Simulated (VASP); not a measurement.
# IrS in VASP: notebook

IrS is run at these levels: PBE; tasks: single point.

Everything below comes from runs of VASP 6.6.1. Logs are shortened: lines on timing, memory, paths and dates and some standing lists are left out, and cuts for length are marked.

**1. The cell of the first run**

The structure is orthorhombic, space group Imm2 (No. 44). Conventional cell: a = 3.729 Å, b = 3.729 Å, c = 5.273 Å, α = 90.00°, β = 90.00°, γ = 90.00°. Ir (site symmetry mm2) has 4 S at 2.24 to 2.33 Å within 3.0 Å. S (site symmetry mm2) has 4 Ir at 2.24 to 2.33 Å within 3.0 Å.

**2. Single point, PBE (atom 1 (Ir) moved 0.08 Å along z)**

Input file INCAR:

```
SYSTEM = IrS
ALGO = Normal
EDIFF = 1E-7
ENCUT = 520
GGA = PE
ISIF = 2
ISMEAR = 0
LASPH = .True.
LCHARG = .False.
LREAL = .False.
LWAVE = .False.
NBANDS = 14
NELM = 80
PREC = Accurate
SIGMA = 0.05
```

Input file KPOINTS:

```
k-points
0
Gamma
  10 10 10
  0 0 0
```

Input file POSCAR:

```
IrS
1.0
    0.0000000000      2.6364931245      2.6364931245
    2.6364931245      0.0000000000      2.6364931245
    2.6364931245      2.6364931245      0.0000000000
Ir S
1 1
Direct
    0.0151716686      0.0151716686     -0.0151716686
    0.2500000000      0.2500000000      0.2500000000
```

Potentials or basis: VASP PAW PBE potentials, release 64 (Ir, S).

Started as:

```bash
> cat potpaw_PBE.64/Ir/POTCAR potpaw_PBE.64/S/POTCAR > POTCAR
> mpirun -np 1 vasp_std > vasp.out
```

OUTCAR:

```text
SYSTEM = IrS
   EDIFF = 1E-7
   ENCUT = 520
   GGA = PE
   ISIF = 2
   ISMEAR = 0
   LASPH = .True.
   LREAL = .False.
   NELM = 80
   PREC = Accurate

 ion  position               nearest neighbor table
   1  0.015  0.015  0.985-   2 2.24   2 2.24   2 2.33   2 2.33
   2  0.250  0.250  0.250-   1 2.24   1 2.24   1 2.33   1 2.33

  LATTYP: Found a face centered cubic cell.
 ALAT       =     5.2729862490

  Lattice vectors:

 A1 = (   0.0000000000,   2.6364931245,   2.6364931245)
 A2 = (   2.6364931245,   0.0000000000,   2.6364931245)
 A3 = (   2.6364931245,   2.6364931245,   0.0000000000)

Analysis of symmetry for initial positions (statically):
=====================================================================
 Subroutine PRICEL returns:
 Original cell was already a primitive cell.

 Routine SETGRP: Setting up the symmetry group for a
 face centered cubic supercell.

 Subroutine GETGRP returns: Found  4 space group operations
 (whereof  4 operations were pure point group operations)
 out of a pool of 48 trial point group operations.

The static configuration has the point symmetry C_2v.

Analysis of symmetry for dynamics (positions and initial velocities):
=====================================================================
 Subroutine PRICEL returns:
 Original cell was already a primitive cell.

 Routine SETGRP: Setting up the symmetry group for a
 face centered cubic supercell.

 Subroutine GETGRP returns: Found  4 space group operations
 (whereof  4 operations were pure point group operations)
 out of a pool of 48 trial point group operations.

The dynamic configuration has the point symmetry C_2v.

 Subroutine INISYM returns: Found  4 space group operations
 (whereof  4 operations are pure point group operations),
 and found     1 'primitive' translations

----------------------------------------------------------------------------------------

                                     Primitive cell

  volume of cell :      36.6530

  direct lattice vectors                    reciprocal lattice vectors
     0.000000000  2.636493124  2.636493124    -0.189645858  0.189645858  0.189645858
     2.636493124  0.000000000  2.636493124     0.189645858 -0.189645858  0.189645858
     2.636493124  2.636493124  0.000000000     0.189645858  0.189645858 -0.189645858

  length of vectors
     3.728564334  3.728564334  3.728564334     0.328476261  0.328476261  0.328476261

  position of ions in fractional coordinates (direct lattice)
     0.015171669  0.015171669  0.984828331
     0.250000000  0.250000000  0.250000000

  ion indices of the primitive-cell ions
   primitive index   ion index
                 1           1
                 2           2

----------------------------------------------------------------------------------------

 KPOINTS: k-points

Automatic generation of k-mesh.
 Grid dimensions read from file:
 generate k-points for:   10   10   10

 Generating k-lattice:

  Cartesian coordinates                     Fractional coordinates (reciprocal lattice)
    -0.018964586  0.018964586  0.018964586     0.100000000  0.000000000  0.000000000
     0.018964586 -0.018964586  0.018964586     0.000000000  0.100000000  0.000000000
     0.018964586  0.018964586 -0.018964586     0.000000000  0.000000000  0.100000000

  Length of vectors
     0.032847626  0.032847626  0.032847626

  Shift w.r.t. Gamma in fractional coordinates (k-lattice)
     0.000000000  0.000000000  0.000000000

 Subroutine IBZKPT returns following result:
 ===========================================

 Found    171 irreducible k-points:

 Following reciprocal coordinates:
            Coordinates               Weight
  0.000000  0.000000  0.000000      1.000000
  0.100000  0.000000  0.000000      4.000000
  0.000000  0.000000  0.100000      4.000000
  0.200000  0.000000  0.000000      4.000000
  0.000000  0.000000  0.200000      4.000000
  0.300000  0.000000  0.000000      4.000000
[... 16 lines left out ...]
  0.000000  0.400000  0.100000      8.000000
  0.100000  0.000000  0.400000      8.000000
 [... further k-points ...]
   k-points           NKPTS =    171   k-points in BZ     NKDIM =    171   number of bands    NBANDS=     14
   number of dos      NEDOS =    301   number of ions     NIONS =      2
   total plane-waves  NPLWV =  21952
   dimension x,y,z NGX =    28 NGY =   28 NGZ =   28
   dimension x,y,z NGXF=    56 NGYF=   56 NGZF=   56
   ions per type =               1   1
   NGX,Y,Z   is equivalent  to a cutoff of  12.48, 12.48, 12.48 a.u.
   NGXF,Y,Z  is equivalent  to a cutoff of  24.97, 24.97, 24.97 a.u.
 SYSTEM =  IrS
   PREC   = accura    normal or accurate (medium, high low for compatibility)
   ISTART =      0    job   : 0-new  1-cont  2-samecut
   ICHARG =      2    charge: 1-file 2-atom 10-const
   ISPIN  =      1    spin polarized calculation?
   LNONCOLLINEAR =      F non collinear calculations
   LSORBIT =      F    spin-orbit coupling
   LASPH  =      T    aspherical Exc in radial PAW
   ENCUT  =  520.0 eV  38.22 Ry    6.18 a.u.   6.93  6.93  6.93*2*pi/ulx,y,z
   NELM   =     80;   NELMIN=  2; NELMDL= -5     # of ELM steps
   EDIFF  = 0.1E-06   stopping-criterion for ELM
   LREAL  =      F    real-space projection
   EDIFFG = 0.1E-05   stopping-criterion for IOM
   NSW    =      0    number of steps for IOM
   IBRION =     -1    ionic relax: 0-MD 1-quasi-New 2-CG
   NFREE  =      0    steps in history (QN), initial steepest desc. (CG)
   ISIF   =      2    stress and relaxation
   ISYM   =      2    0-nonsym 1-usesym 2-fastsym
   POTIM  = 0.5000    time-step for ionic-motion
   TEBEG  =    0.0;   TEEND  =   0.0 temperature during run
   PSTRESS=    0.0 pullay stress
   NELECT =      15.0000    total number of electrons
   NUPDOWN=      -1.0000    fix difference up-down
   EMIN   =  10.00;   EMAX   =-10.00  energy-range for DOS
   EFERMI =   0.00;   METHOD = LEGACY
   ISMEAR =     0;   SIGMA  =   0.05  broadening in eV -4-tet -1-fermi 0-gaus
   EFERMI_NEDOS =   21; number of points for ismear=-14 and -15
   IALGO  =     38    algorithm
   IMIX   =      4    mixing-type and parameters
     AMIX     =   0.40;   BMIX     =  1.00
     AMIX_MAG =   1.60;   BMIX_MAG =  1.00
  volume/ion in A,a.u.               =      18.33       123.67
  Fermi-wavevector in a.u.,A,eV,Ry     =   1.215445  2.296858 20.099973  1.477306
  Thomas-Fermi vector in A             =   2.350832
   LORBIT       =      0    0 simple, 1 ext, 2 COOP (PROOUT), +10 PAW based schemes
   GGA     = PE    functional components
   LHFCALC =     F    Hartree Fock is set to
   AEXX    =    0.0000 exact exchange contribution
   IVDW    =     0    specifies the selected vdW correction
   LEPSILON=     F    determine dielectric tensor
   LRPA    =     F    only Hartree local field effects (RPA)
 non-spin polarized calculation
 Gauss-broadening in eV      SIGMA  =   0.05
  energy-cutoff  :      520.00
  volume of cell :       36.65
 maximum number of plane-waves:       999
   NGX = 13   NGY = 13   NGZ = 13

 number of electron      15.0000002 magnetization

 Free energy of the ion-electron system (eV)
  ---------------------------------------------------
  ext. energy  EPLUGINS =         0.00000000
  ---------------------------------------------------
  free energy    TOTEN  =       -12.71745976 eV

  energy without entropy =      -12.71450097  energy(sigma->0) =      -12.71598036

 E-fermi :   6.9747     XC(G=0): -11.0183

 val. band max:        6.9696078556   @ k =  -0.4000   0.2000   0.5000
 cond. band min:       6.9800437877   @ k =   0.4000   0.1000   0.5000
 fundamental gap:      0.0104359320
 Fermi energy:         6.9747248776

 k-point     1 :       0.0000    0.0000    0.0000
  band No.  band energies     occupation
      1      -9.1076      2.00000
      2      -0.0943      2.00000
      3       0.0715      2.00000
      4       0.2788      2.00000
      5       4.0531      2.00000
      6       4.0879      2.00000
      7       7.8187      0.00000
      8       9.5921      0.00000
      9      10.0329      0.00000
     10      10.2647      0.00000
     11      13.8216      0.00000
     12      13.9595      0.00000
     13      14.1137      0.00000
     14      20.0681      0.00000

 k-point     2 :       0.1000    0.0000    0.0000
  band No.  band energies     occupation
      1      -9.0256      2.00000
      2      -0.0421      2.00000
      3       0.0324      2.00000
      4       0.2424      2.00000
      5       4.0296      2.00000
      6       4.0719      2.00000
      7       8.0720      0.00000
      8       9.3005      0.00000
      9       9.9091      0.00000
     10      10.0903      0.00000
     11      13.5964      0.00000
     12      14.0200      0.00000
     13      14.1407      0.00000
     14      19.8257      0.00000

 k-point     3 :       0.0000    0.0000    0.1000
  band No.  band energies     occupation
      1      -9.0194      2.00000
      2      -0.1670      2.00000
      3       0.1117      2.00000
      4       0.3287      2.00000
      5       4.0208      2.00000
      6       4.0467      2.00000
      7       8.0384      0.00000
      8       9.5237      0.00000
      9       9.6203      0.00000
     10      10.0284      0.00000
     11      13.5551      0.00000
     12      14.1089      0.00000
     13      14.1954      0.00000
     14      19.8835      0.00000
[... 324 lines left out ...]
 k-point    23 :       0.0000    0.4000    0.1000
  band No.  band energies     occupation
      1      -8.2993      2.00000
      2      -0.3692      2.00000
      3       0.3261      2.00000
      4       0.4635      2.00000
      5       4.0011      2.00000
      6       4.5009      2.00000
      7       5.5706      2.00000
      8       8.0298      0.00000
      9       8.3814      0.00000
     10      10.5733      0.00000
     11      13.9915      0.00000
     12      14.8411      0.00000
     13      15.4327      0.00000
     14      19.0096      0.00000

 k-point    24 :       0.1000    0.0000    0.4000
  band No.  band energies     occupation
      1      -8.2381      2.00000
      2      -0.5108      2.00000
      3       0.6114      2.00000
      4       0.7016      2.00000
      5       3.9342      2.00000
      6       4.3450      2.00000
      7       5.1872      2.00000
      8       7.6079      0.00000
      9       8.2256      0.00000
     10      10.7134      0.00000
     11      14.1727      0.00000
     12      14.8143      0.00000
     13      15.6127      0.00000
     14      19.0909      0.00000

 [... further k-points ...]

------------------------ aborting loop because EDIFF is reached ----------------------------------------

  FORCE on cell =-STRESS in cart. coord.  units (eV):
  Direction    XX          YY          ZZ          XY          YZ          ZX
  --------------------------------------------------------------------------------------
  -------------------------------------------------------------------------------------
  Total        0.3267576      0.3267576      0.0791806      1.0317298      0.0000000      0.0000000
  in kB       14.2832293     14.2832293      3.4611437     45.0989697      0.0000000      0.0000000
  external PRESSURE =      10.6758674 kB  Pullay stress =       0.0000000 kB

 VOLUME and BASIS-vectors are now :
 -----------------------------------------------------------------------------
  energy-cutoff  :      520.00
  volume of cell :       36.65
      direct lattice vectors                 reciprocal lattice vectors
     0.000000000  2.636493124  2.636493124    -0.189645858  0.189645858  0.189645858
     2.636493124  0.000000000  2.636493124     0.189645858 -0.189645858  0.189645858
     2.636493124  2.636493124  0.000000000     0.189645858  0.189645858 -0.189645858

 POSITION                                       TOTAL-FORCE (eV/Angst)
 -----------------------------------------------------------------------------------
      2.63649      2.63649      0.08000        -0.000000     -0.000000     -0.953313
      1.31825      1.31825      1.31825         0.000000      0.000000      0.953313
 -----------------------------------------------------------------------------------
    total drift:                               -0.000001     -0.000001     -0.000051

  FREE ENERGIE OF THE ION-ELECTRON SYSTEM (eV)
  ---------------------------------------------------
  free  energy   TOTEN  =       -12.7174597587 eV

  energy  without entropy=      -12.7145009651  energy(sigma->0) =      -12.71598036
```

Wall time 35 s (1 thread of Intel Xeon 6975P-C (Granite Rapids), shared host); peak memory 0.22 GiB.

What came out:

| Quantity | Value |
| --- | --- |
| Free energy | -12.7175 eV |
| Pressure | 1.1 GPa |
| Largest force | 0.953 eV/Å |
| Band gap on the k mesh | zero (an odd number of electrons rules out a gap without spin polarisation) |

Forces on the atoms (eV/Å):
```
Ir   0.000  0.000 -0.953
S    0.000  0.000  0.953
```

Caveat: the cell differs from its parent crystal (atom 1 (Ir) moved 0.08 Å along z); spin-orbit coupling is left out, which moves the levels of the heavy elements.

**3. Single point, PBE (atoms moved at random and the cell strained at random)**

Input file INCAR:

```
SYSTEM = IrS
  PREC = Accurate
  ENCUT = 520
  EDIFF = 1E-7
  ISMEAR = 0
  SIGMA = 0.05
  LREAL = .False.
  LASPH = .True.
  NELM = 80
  ALGO = Normal
  ISIF = 2
  LWAVE = .False.
  LCHARG = .False.
  GGA = PE
  NBANDS = 14
```

Input file KPOINTS:

```
Automatic mesh
0
Gamma
  10 10 10
  0 0 0
```

Input file POSCAR:

```
IrS
1.0
   -0.0460019298      2.6443185791      2.6410904494
    2.6002730788     -0.0260524673      2.6211409869
    2.6095550942      2.6336511320     -0.0353344826
Ir S
1 1
Direct
   -0.0038400917      0.0148344192     -0.0141578096
    0.2538400917      0.2351655808      0.2641578096
```

Potentials or basis: VASP PAW PBE potentials, release 64 (Ir, S).

Started as:

```bash
> cat potpaw_PBE.64/Ir/POTCAR potpaw_PBE.64/S/POTCAR > POTCAR
> mpirun -np 1 vasp_std > vasp.out
```

Run time: 1.7 min. Hardware: 1 thread of Intel Xeon 6975P-C (Granite Rapids), shared host; peak memory 0.38 GiB.

It converged, with:

```
Free energy            : -12.6952 eV
Pressure               : 0.2 GPa
Largest force          : 1.127 eV/Å
Band gap on the k mesh : zero (an odd number of electrons rules out a gap without spin polarisation)
```

Forces on the atoms (eV/Å):
```
Ir   0.028  0.796 -0.797
S   -0.028 -0.796  0.797
```

Stress tensor (GPa, compression positive):
```
 0.60  3.29 -3.70
 3.29 -0.51  0.14
-3.70  0.14  0.46
```

Levels at points of the mesh, in eV from the Fermi level:
| k point | band 5 | band 6 | band 7 | band 8 | band 9 | band 10 | band 11 | band 12 |
| --- | --- | --- | --- | --- | --- | --- | --- | --- |
| (0.00, 0.00, 0.00) | -2.87 | -2.84 | 0.80 | 2.52 | 3.01 | 3.38 | 6.66 | 6.99 |
| (0.50, 0.00, 0.00) | -2.75 | -2.44 | -2.25 | 0.57 | 1.00 | 3.34 | 8.21 | 8.23 |
| (0.00, 0.50, 0.00) | -2.58 | -2.35 | -1.88 | 1.11 | 1.40 | 3.03 | 8.04 | 8.17 |
| (0.50, 0.50, 0.00) | -3.29 | -2.30 | -2.03 | -1.36 | -0.94 | 5.62 | 6.30 | 9.98 |
| (0.00, 0.00, 0.50) | -2.74 | -2.62 | -2.48 | 0.26 | 0.61 | 3.42 | 8.36 | 8.57 |
| (0.50, 0.00, 0.50) | -3.32 | -2.31 | -2.05 | -1.31 | -1.04 | 5.58 | 6.38 | 9.97 |
| (0.00, 0.50, 0.50) | -3.26 | -2.25 | -2.06 | -1.16 | -1.14 | 5.57 | 6.23 | 10.08 |
| (0.50, 0.50, 0.50) | -2.67 | -2.44 | -2.12 | 0.60 | 1.03 | 3.10 | 7.98 | 8.47 |

Caveat: the cell differs from its parent crystal (atoms moved at random and the cell strained at random); spin-orbit coupling is left out, which moves the levels of the heavy elements; forces of over 1 eV/Å act on the atoms, so gaps and moduli don't describe the material at rest.
